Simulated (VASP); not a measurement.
# TiTe2 in VASP: a series of runs

Runs on TiTe2. Level: PBE+D3(BJ). Tasks: single point.

All numbers are computed with VASP 6.6.1; they aren't measurements. Logs are shortened: lines on timing, memory, paths and dates and some standing lists are left out, and cuts for length are marked.

## Step 1: The cell of the first run

The cell holds a slab with vacuum, 3 atoms: a = 3.687 Å, b = 3.687 Å, c = 32.000 Å, α = 90.00°, β = 90.00°, γ = 120.00°.

## Step 2: Single point, PBE+D3(BJ)

INCAR

```
PREC     = Accurate       # precision mode
ENCUT    = 400            # plane-wave cutoff, eV
EDIFF    = 1E-6           # SCF threshold, eV
ISMEAR   = 0              # smearing method
SIGMA    = 0.01           # smearing width, eV
LREAL    = F              # projectors in reciprocal space
LASPH    = T              # aspherical terms in the spheres
NELM     = 120            # most SCF steps
ALGO     = Normal         # electronic algorithm
ISIF     = 2              # what is computed and relaxed
LWAVE    = F              # write WAVECAR
LCHARG   = F              # write CHGCAR
LDIPOL   = T            
IDIPOL   = 3            
DIPOL    = 0.5 0.5 0.500
GGA      = PE             # functional
IVDW     = 12             # dispersion correction
NBANDS   = 19             # bands
GGA_COMPAT= F            
NELMDL   = -8
```

KPOINTS

```
regular mesh
0
Gamma
  12 12 1
```

POSCAR

```
TiTe2
1.0
    3.6870000000      0.0000000000      0.0000000000
   -1.8435000000      3.1930356638      0.0000000000
    0.0000000000      0.0000000000     32.0000000000
Ti Te
1 2
Direct
    0.0000000000      0.0000000000      0.5000000000
    0.3333333333      0.6666666667      0.5579375000
    0.3333333333      0.6666666667      0.4420625000
```

Potentials or basis: VASP PAW PBE potentials, release 64 (Ti_sv, Te).

Started as:

```bash
> cat potpaw_PBE.64/Ti_sv/POTCAR potpaw_PBE.64/Te/POTCAR > POTCAR
> mpirun -np 1 vasp_std > vasp.out
```

OUTCAR:

```text
PREC = Accurate
   ENCUT = 400
   EDIFF = 1E-6
   ISMEAR = 0
   LREAL = F
   LASPH = T
   NELM = 120
   ISIF = 2
   GGA = PE
   IVDW = 12
   NELMDL = -8
 IVDW          = 12

 ion  position               nearest neighbor table
   1  0.000  0.000  0.500-   2 2.82   3 2.82   2 2.82   3 2.82   2 2.82   3 2.82
   2  0.333  0.667  0.558-   1 2.82   1 2.82   1 2.82
   3  0.333  0.667  0.442-   1 2.82   1 2.82   1 2.82

  LATTYP: Found a hexagonal cell.
 ALAT       =     3.6870000000
 C/A-ratio  =     8.6791429346

  Lattice vectors:

 A1 = (   3.6870000000,   0.0000000000,   0.0000000000)
 A2 = (  -1.8435000000,   3.1930356638,   0.0000000000)
 A3 = (   0.0000000000,   0.0000000000,  32.0000000000)

Analysis of symmetry for initial positions (statically):
=====================================================================
 Subroutine PRICEL returns:
 Original cell was already a primitive cell.

 Routine SETGRP: Setting up the symmetry group for a
 hexagonal supercell.

 Subroutine GETGRP returns: Found 12 space group operations
 (whereof 12 operations were pure point group operations)
 out of a pool of 24 trial point group operations.

The static configuration has the point symmetry D_3h.

Analysis of symmetry for dynamics (positions and initial velocities):
=====================================================================
 Subroutine PRICEL returns:
 Original cell was already a primitive cell.

 Routine SETGRP: Setting up the symmetry group for a
 hexagonal supercell.

 Subroutine GETGRP returns: Found 12 space group operations
 (whereof 12 operations were pure point group operations)
 out of a pool of 24 trial point group operations.

The dynamic configuration has the point symmetry D_3h.

 Subroutine INISYM returns: Found 12 space group operations
 (whereof 12 operations are pure point group operations),
 and found     1 'primitive' translations

----------------------------------------------------------------------------------------

                                     Primitive cell

  volume of cell :     376.7271

  direct lattice vectors                    reciprocal lattice vectors
     3.687000000  0.000000000  0.000000000     0.271223217  0.156590797  0.000000000
    -1.843500000  3.193035664  0.000000000     0.000000000  0.313181594  0.000000000
     0.000000000  0.000000000 32.000000000     0.000000000  0.000000000  0.031250000

  length of vectors
     3.687000000  3.687000000 32.000000000     0.313181594  0.313181594  0.031250000

  position of ions in fractional coordinates (direct lattice)
     0.000000000  0.000000000  0.500000000
     0.333333333  0.666666667  0.557937500
     0.333333333  0.666666667  0.442062500

  ion indices of the primitive-cell ions
   primitive index   ion index
                 1           1
                 2           2
                 3           3

----------------------------------------------------------------------------------------

 KPOINTS: regular mesh

Automatic generation of k-mesh.
 Grid dimensions read from file:
 generate k-points for:   12   12    1

 Generating k-lattice:

  Cartesian coordinates                     Fractional coordinates (reciprocal lattice)
     0.022601935  0.013049233  0.000000000     0.083333333  0.000000000  0.000000000
     0.000000000  0.026098466  0.000000000     0.000000000  0.083333333  0.000000000
     0.000000000  0.000000000  0.031250000     0.000000000  0.000000000  1.000000000

  Length of vectors
     0.026098466  0.026098466  0.031250000

  Shift w.r.t. Gamma in fractional coordinates (k-lattice)
     0.000000000  0.000000000  0.000000000

 Subroutine IBZKPT returns following result:
 ===========================================

 Found     19 irreducible k-points:

 Following reciprocal coordinates:
            Coordinates               Weight
  0.000000  0.000000  0.000000      1.000000
  0.083333  0.000000  0.000000      6.000000
  0.166667  0.000000  0.000000      6.000000
  0.250000 -0.000000  0.000000      6.000000
  0.333333 -0.000000  0.000000      6.000000
  0.416667  0.000000  0.000000      6.000000
[... 11 lines left out ...]
  0.333333  0.250000  0.000000     12.000000
  0.333333  0.333333  0.000000      2.000000
   k-points           NKPTS =     19   k-points in BZ     NKDIM =     19   number of bands    NBANDS=     19
   number of dos      NEDOS =    301   number of ions     NIONS =      3
   total plane-waves  NPLWV = 120960
   dimension x,y,z NGX =    24 NGY =   24 NGZ =  210
   dimension x,y,z NGXF=    48 NGYF=   48 NGZF=  420
   ions per type =               1   2
   NGX,Y,Z   is equivalent  to a cutoff of  10.82, 10.82, 10.91 a.u.
   NGXF,Y,Z  is equivalent  to a cutoff of  21.64, 21.64, 21.82 a.u.
 SYSTEM =  unknown system
   PREC   = accura    normal or accurate (medium, high low for compatibility)
   ISTART =      0    job   : 0-new  1-cont  2-samecut
   ICHARG =      2    charge: 1-file 2-atom 10-const
   ISPIN  =      1    spin polarized calculation?
   LNONCOLLINEAR =      F non collinear calculations
   LSORBIT =      F    spin-orbit coupling
   LASPH  =      T    aspherical Exc in radial PAW
   ENCUT  =  400.0 eV  29.40 Ry    5.42 a.u.   6.01  6.01 52.18*2*pi/ulx,y,z
   NELM   =    120;   NELMIN=  2; NELMDL= -8     # of ELM steps
   EDIFF  = 0.1E-05   stopping-criterion for ELM
   LREAL  =      F    real-space projection
   EDIFFG = 0.1E-04   stopping-criterion for IOM
   NSW    =      0    number of steps for IOM
   IBRION =     -1    ionic relax: 0-MD 1-quasi-New 2-CG
   NFREE  =      0    steps in history (QN), initial steepest desc. (CG)
   ISIF   =      2    stress and relaxation
   ISYM   =      2    0-nonsym 1-usesym 2-fastsym
   POTIM  = 0.5000    time-step for ionic-motion
   TEBEG  =    0.0;   TEEND  =   0.0 temperature during run
   PSTRESS=    0.0 pullay stress
   NELECT =      24.0000    total number of electrons
   NUPDOWN=      -1.0000    fix difference up-down
   EMIN   =  10.00;   EMAX   =-10.00  energy-range for DOS
   EFERMI =   0.00;   METHOD = LEGACY
   ISMEAR =     0;   SIGMA  =   0.01  broadening in eV -4-tet -1-fermi 0-gaus
   EFERMI_NEDOS =   21; number of points for ismear=-14 and -15
   IALGO  =     38    algorithm
   IMIX   =      4    mixing-type and parameters
     AMIX     =   0.40;   BMIX     =  1.00
     AMIX_MAG =   1.60;   BMIX_MAG =  1.00
  volume/ion in A,a.u.               =     125.58       847.43
  Fermi-wavevector in a.u.,A,eV,Ry     =   0.653837  1.235573  5.816532  0.427503
  Thomas-Fermi vector in A             =   1.724204
   LORBIT       =      0    0 simple, 1 ext, 2 COOP (PROOUT), +10 PAW based schemes
   GGA     = PE    functional components
   LHFCALC =     F    Hartree Fock is set to
   AEXX    =    0.0000 exact exchange contribution
   IVDW    =    12    specifies the selected vdW correction
   LEPSILON=     F    determine dielectric tensor
   LRPA    =     F    only Hartree local field effects (RPA)
 non-spin polarized calculation
 Gauss-broadening in eV      SIGMA  =   0.01
  energy-cutoff  :      400.00
  volume of cell :      376.73
 maximum number of plane-waves:      6906
   NGX = 13   NGY = 13   NGZ =105

 dipolmoment           0.000000      0.000000      0.000000 electrons x Angstroem

 number of electron      23.9999987 magnetization

 dipolmoment           0.000000      0.000000     -0.000000 electrons x Angstroem

 Free energy of the ion-electron system (eV)
  ---------------------------------------------------
  ext. energy  EPLUGINS =         0.00000000
  ---------------------------------------------------
  free energy    TOTEN  =       -15.84186415 eV

  energy without entropy =      -15.84161025  energy(sigma->0) =      -15.84173720

 E-fermi :  -2.5852     XC(G=0):  -2.5049

 val. band max:       -2.6616508401   @ k =   0.0833   0.0000   0.0000
 cond. band min:      -2.5809758540   @ k =   0.4167   0.0000   0.0000
 fundamental gap:      0.0806749861
 Fermi energy:        -2.5851731577

 k-point     1 :       0.0000    0.0000    0.0000
  band No.  band energies     occupation
      1     -59.7877      2.00000
      2     -36.0695      2.00000
      3     -36.0695      2.00000
      4     -35.9558      2.00000
      5     -14.4047      2.00000
      6     -13.6775      2.00000
[... 11 lines left out ...]
     18       1.6696      0.00000
     19       2.1063      0.00000

 k-point     2 :       0.0833    0.0000    0.0000
  band No.  band energies     occupation
      1     -59.7875      2.00000
      2     -36.0728      2.00000
      3     -36.0702      2.00000
      4     -35.9551      2.00000
      5     -14.3276      2.00000
      6     -13.6143      2.00000
[... 11 lines left out ...]
     18       1.8410      0.00000
     19       2.2139      0.00000

 k-point     3 :       0.1667    0.0000    0.0000
  band No.  band energies     occupation
      1     -59.7869      2.00000
      2     -36.0819      2.00000
      3     -36.0724      2.00000
      4     -35.9531      2.00000
      5     -14.1043      2.00000
      6     -13.4318      2.00000
[... 11 lines left out ...]
     18       2.1471      0.00000
     19       2.5177      0.00000

 k-point     4 :       0.2500   -0.0000    0.0000
  band No.  band energies     occupation
      1     -59.7859      2.00000
      2     -36.0943      2.00000
      3     -36.0753      2.00000
      4     -35.9505      2.00000
      5     -13.7621      2.00000
      6     -13.1536      2.00000
[... 297 lines left out ...]
     18       2.2848      0.00000
     19       3.3191      0.00000

 k-point    18 :       0.3333    0.2500    0.0000
  band No.  band energies     occupation
      1     -59.7838      2.00000
      2     -36.1105      2.00000
      3     -36.0952      2.00000
      4     -35.9442      2.00000
      5     -12.6987      2.00000
      6     -12.3005      2.00000
[... 11 lines left out ...]
     18       1.8242      0.00000
     19       2.9304      0.00000

 k-point    19 :       0.3333    0.3333    0.0000
  band No.  band energies     occupation
      1     -59.7837      2.00000
      2     -36.1070      2.00000
      3     -36.1008      2.00000
      4     -35.9438      2.00000
      5     -12.6274      2.00000
      6     -12.2425      2.00000
[... 11 lines left out ...]
     18       1.9042      0.00000
     19       2.4170      0.00000

------------------------ aborting loop because EDIFF is reached ----------------------------------------

 vacuum level on the upper side and lower side of the slab       (xc-potential included)        -0.007        -0.007

 Edisp (eV)   -1.04835

 E8    (eV) :    -0.5121

  FORCE on cell =-STRESS in cart. coord.  units (eV):
  Direction    XX          YY          ZZ          XY          YZ          ZX
  --------------------------------------------------------------------------------------
  -------------------------------------------------------------------------------------
  Total      -0.80255    -0.80255    -2.18826     0.00000     0.00000    -0.00000
  in kB      -3.41315    -3.41315    -9.30642     0.00000     0.00000    -0.00000
  external pressure =       -5.38 kB  Pullay stress =        0.00 kB

 VOLUME and BASIS-vectors are now :
 -----------------------------------------------------------------------------
  energy-cutoff  :      400.00
  volume of cell :      376.73
      direct lattice vectors                 reciprocal lattice vectors
     3.687000000  0.000000000  0.000000000     0.271223217  0.156590797  0.000000000
    -1.843500000  3.193035664  0.000000000     0.000000000  0.313181594  0.000000000
     0.000000000  0.000000000 32.000000000     0.000000000  0.000000000  0.031250000

 POSITION                                       TOTAL-FORCE (eV/Angst)
 -----------------------------------------------------------------------------------
      0.00000      0.00000     16.00000        -0.000000      0.000000     -0.000000
     -0.00000      2.12869     17.85400         0.000000     -0.000000     -0.570178
     -0.00000      2.12869     14.14600         0.000000     -0.000000      0.570178
 -----------------------------------------------------------------------------------
    total drift:                                0.000000     -0.000000     -0.000000

  FREE ENERGIE OF THE ION-ELECTRON SYSTEM (eV)
  ---------------------------------------------------
  free  energy   TOTEN  =       -16.8902110681 eV

  energy  without entropy=      -16.8899571701  energy(sigma->0) =      -16.89008412

 vacuum level on the upper side and lower side of the slab         2.484         2.484
```

Run time: 1.9 min. Hardware: 1 thread of Intel Xeon (Emerald Rapids), shared host; peak memory 0.37 GiB.

What came out:

```
Free energy                : -16.8902 eV
Largest force              : 0.570 eV/Å
Band gap on the k mesh     : zero (bands 12 and 13 overlap by 0.03 eV)
Dispersion energy per atom : -0.349 eV
```

Forces on the atoms (eV/Å):
```
Ti   0.000  0.000  0.000
Te   0.000  0.000 -0.570
Te   0.000  0.000  0.570
```

Caveat: spin-orbit coupling is left out, which moves the levels of the heavy elements.

(Continued in part 2 of 2.)

The gap in the log of VASP goes by the Fermi energy; the results here count the filled bands.